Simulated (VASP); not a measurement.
# Mg3Sb2 (P-3m1) in VASP: single point with PBE

Aim: the single point of Mg3Sb2 with PBE.

Everything below comes from runs of VASP 6.6.1. Logs are shortened: lines on timing, memory, paths and dates and some standing lists are left out, and cuts for length are marked.

**1. The cell of the first run**

Symmetry: P-3m1, No. 164, trigonal system. The conventional cell has a = 4.594 Å, b = 4.594 Å, c = 7.274 Å, α = 90.00°, β = 90.00°, γ = 120.00°. Within 3.8 Å of Mg (site symmetry 3m) lie 4 Sb at 2.85 to 2.96 Å and 6 Mg at 3.27 to 3.77 Å. Within 4.1 Å of Mg (site symmetry -3m) lie 6 Sb at 3.12 Å and 6 Mg at 3.77 Å. Sb (site symmetry 3m) has 7 Mg at 2.85 to 3.12 Å within 3.8 Å.

**2. Single point, PBE**

The input, POSCAR:

```
Mg3Sb2
1.0
    4.5938662987      0.0000000000      0.0000000000
   -2.2969331494      3.9784049163      0.0000000000
    0.0000000000      0.0000000000      7.2742756053
Mg Sb
3 2
Direct
    0.3333333333      0.6666666667      0.6319624128
    0.6666666667      0.3333333333      0.3680375872
    0.0000000000      0.0000000000      0.0000000000
    0.3333333333      0.6666666667      0.2256273019
    0.6666666667      0.3333333333      0.7743726981
```

The input, INCAR.step1:

```
SYSTEM = Mg3Sb2
ALGO = Normal
EDIFF = 1E-6
ENCUT = 520
GGA = PE
GGA_COMPAT = .False.
ISIF = 2
ISMEAR = 0
LASPH = .True.
LCHARG = .True.
LORBIT = 11
LREAL = .False.
LWAVE = .False.
NBANDS = 16
NEDOS = 2001
NELM = 120
PREC = Accurate
SIGMA = 0.01
```

The input, KPOINTS.step1:

```
k-points
0
Gamma
  12 12 6
  0 0 0
```

The input, INCAR.step2:

```
SYSTEM = Mg3Sb2
ALGO = Normal
EDIFF = 1E-6
ENCUT = 520
GGA = PE
GGA_COMPAT = .False.
ICHARG = 11
ISIF = 2
ISMEAR = -5
LASPH = .True.
LCHARG = .False.
LORBIT = 11
LREAL = .False.
LWAVE = .False.
NBANDS = 16
NEDOS = 2001
NELM = 120
PREC = Accurate
SIGMA = 0.01
```

The input, KPOINTS.step2:

```
k-points
0
Gamma
  18 18 9
  0 0 0
```

Potentials or basis: VASP PAW PBE potentials, release 64 (Mg, Sb).

Started as:

```bash
cat potpaw_PBE.64/Mg/POTCAR potpaw_PBE.64/Sb/POTCAR > POTCAR
cp INCAR.step1 INCAR
cp KPOINTS.step1 KPOINTS
mpirun -np 1 vasp_std > vasp.out
cp INCAR.step2 INCAR
cp KPOINTS.step2 KPOINTS
mpirun -np 1 vasp_std > vasp.out
```

OUTCAR:

```text
SYSTEM = Mg3Sb2
   EDIFF = 1E-6
   ENCUT = 520
   GGA = PE
   ICHARG = 11
   ISIF = 2
   ISMEAR = -5
   LASPH = .True.
   LORBIT = 11
   LREAL = .False.
   NELM = 120
   PREC = Accurate

 ion  position               nearest neighbor table
   1  0.333  0.667  0.632-   5 2.85   5 2.85   5 2.85   4 2.96   2 3.27   2 3.27   2 3.27
   2  0.667  0.333  0.368-   4 2.85   4 2.85   4 2.85   5 2.96   1 3.27   1 3.27   1 3.27
   3  0.000  0.000  0.000-   4 3.12   5 3.12   5 3.12   4 3.12   5 3.12   4 3.12
   4  0.333  0.667  0.226-   2 2.85   2 2.85   2 2.85   1 2.96   3 3.12   3 3.12   3 3.12
   5  0.667  0.333  0.774-   1 2.85   1 2.85   1 2.85   2 2.96   3 3.12   3 3.12   3 3.12

  LATTYP: Found a hexagonal cell.
 ALAT       =     4.5938662987
 C/A-ratio  =     1.5834756896

  Lattice vectors:

 A1 = (   4.5938662987,   0.0000000000,   0.0000000000)
 A2 = (  -2.2969331494,   3.9784049163,   0.0000000000)
 A3 = (   0.0000000000,   0.0000000000,   7.2742756053)

Analysis of symmetry for initial positions (statically):
=====================================================================
 Subroutine PRICEL returns:
 Original cell was already a primitive cell.

 Routine SETGRP: Setting up the symmetry group for a
 hexagonal supercell.

 Subroutine GETGRP returns: Found 12 space group operations
 (whereof 12 operations were pure point group operations)
 out of a pool of 24 trial point group operations.

The static configuration has the point symmetry D_3d.

Analysis of symmetry for dynamics (positions and initial velocities):
=====================================================================
 Subroutine PRICEL returns:
 Original cell was already a primitive cell.

 Routine SETGRP: Setting up the symmetry group for a
 hexagonal supercell.

 Subroutine GETGRP returns: Found 12 space group operations
 (whereof 12 operations were pure point group operations)
 out of a pool of 24 trial point group operations.

The dynamic configuration has the point symmetry D_3d.

 Subroutine INISYM returns: Found 12 space group operations
 (whereof 12 operations are pure point group operations),
 and found     1 'primitive' translations

----------------------------------------------------------------------------------------

                                     Primitive cell

  volume of cell :     132.9466

  direct lattice vectors                    reciprocal lattice vectors
     4.593866299  0.000000000  0.000000000     0.217681564  0.125678509  0.000000000
    -2.296933149  3.978404916  0.000000000     0.000000000  0.251357019  0.000000000
[... 103 lines left out ...]
   PSTRESS=    0.0 pullay stress
   NELECT =      16.0000    total number of electrons
   NUPDOWN=      -1.0000    fix difference up-down
   EMIN   =  10.00;   EMAX   =-10.00  energy-range for DOS
   EFERMI =   0.00;   METHOD = LEGACY
   ISMEAR =    -5;   SIGMA  =   0.01  broadening in eV -4-tet -1-fermi 0-gaus
   EFERMI_NEDOS =   21; number of points for ismear=-14 and -15
   IALGO  =     38    algorithm
   IMIX   =      4    mixing-type and parameters
     AMIX     =   0.40;   BMIX     =  1.00
     AMIX_MAG =   1.60;   BMIX_MAG =  1.00
  volume/ion in A,a.u.               =      26.59       179.43
  Fermi-wavevector in a.u.,A,eV,Ry     =   0.808269  1.527406  8.888664  0.653298
  Thomas-Fermi vector in A             =   1.917043
   LORBIT       =     11    0 simple, 1 ext, 2 COOP (PROOUT), +10 PAW based schemes
   GGA     = PE    functional components
   LHFCALC =     F    Hartree Fock is set to
   AEXX    =    0.0000 exact exchange contribution
   IVDW    =     0    specifies the selected vdW correction
   LEPSILON=     F    determine dielectric tensor
   LRPA    =     F    only Hartree local field effects (RPA)
 non-spin polarized calculation
 Fermi weights with tetrahedron method with Bloechl corrections
  energy-cutoff  :      520.00
  volume of cell :      132.95
 maximum number of plane-waves:      3615
 NGX is ok and might be reduce to    36

 number of electron      16.0000000 magnetization

 Free energy of the ion-electron system (eV)
  ---------------------------------------------------
  ext. energy  EPLUGINS =         0.00000000
  ---------------------------------------------------
  free energy    TOTEN  =       -14.64817917 eV

  energy without entropy =      -14.64817917  energy(sigma->0) =      -14.64817917

 E-fermi :   4.3562     XC(G=0):  -8.7385

 val. band max:        4.3519723828   @ k =   0.0000   0.0000   0.0000
 cond. band min:       4.4479895418   @ k =   0.0000   0.4444   0.3333
 fundamental gap:      0.0960171591
 Fermi energy:         4.3562454008

 k-point     1 :       0.0000    0.0000    0.0000
  band No.  band energies     occupation
      1      -5.8825      2.00000
      2      -4.6645      2.00000
      3      -0.5173      2.00000
      4       3.2758      2.00000
      5       3.2758      2.00000
      6       3.9674      2.00000
[... 433 lines left out ...]
      3      -0.1363      2.00000
      4       0.7327      2.00000
      5       1.0721      2.00000
      6       1.6754      2.00000
[... 8 lines left out ...]
     15      10.1259      0.00000
     16      10.4167      0.00000

 [... further k-points ...]
[... 5 lines left out ...]
  --------------------------------------------------------------------------------------
  -------------------------------------------------------------------------------------
  Total        0.0497048      0.0497048      0.0406563     -0.0000000      0.0000000      0.0000000
  in kB        0.5990071      0.5990071      0.4899610     -0.0000000      0.0000000      0.0000000
  external PRESSURE =       0.5626584 kB  Pullay stress =       0.0000000 kB

 VOLUME and BASIS-vectors are now :
 -----------------------------------------------------------------------------
  energy-cutoff  :      520.00
  volume of cell :      132.95
      direct lattice vectors                 reciprocal lattice vectors
     4.593866299  0.000000000  0.000000000     0.217681564  0.125678509  0.000000000
    -2.296933149  3.978404916  0.000000000     0.000000000  0.251357019  0.000000000
     0.000000000  0.000000000  7.274275605     0.000000000  0.000000000  0.137470733

 POSITION                                       TOTAL-FORCE (eV/Angst)
 -----------------------------------------------------------------------------------
     -0.00000      2.65227      4.59707        -0.000000      0.000000     -0.000233
      2.29693      1.32613      2.67721         0.000000      0.000000      0.000233
      0.00000      0.00000      0.00000        -0.000000      0.000000      0.000000
     -0.00000      2.65227      1.64128         0.000000      0.000000     -0.011500
      2.29693      1.32613      5.63300        -0.000000      0.000000      0.011500
 -----------------------------------------------------------------------------------
    total drift:                                0.000000     -0.000000     -0.000000

  FREE ENERGIE OF THE ION-ELECTRON SYSTEM (eV)
  ---------------------------------------------------
  free  energy   TOTEN  =       -14.6481791734 eV

  energy  without entropy=      -14.6481791734  energy(sigma->0) =      -14.64817917

 total charge

# of ion       s       p       d       tot
------------------------------------------
    1        0.183   0.130   0.022   0.335
    2        0.183   0.130   0.022   0.335
    3        0.152   0.097   0.018   0.266
    4        1.121   1.404   0.012   2.537
    5        1.121   1.404   0.012   2.537
--------------------------------------------------
tot          2.760   3.164   0.086   6.010
```

Wall time 11 min (1 thread of Oxide Virtual Turin-like, shared host); peak memory 0.67 GiB.

Results:

```
Valence electrons inside the program's atomic spheres : Mg 0.34, 0.27 (each value once); Sb 2.54
```

Caveat: spin-orbit coupling is left out, which moves the levels of the heavy elements.
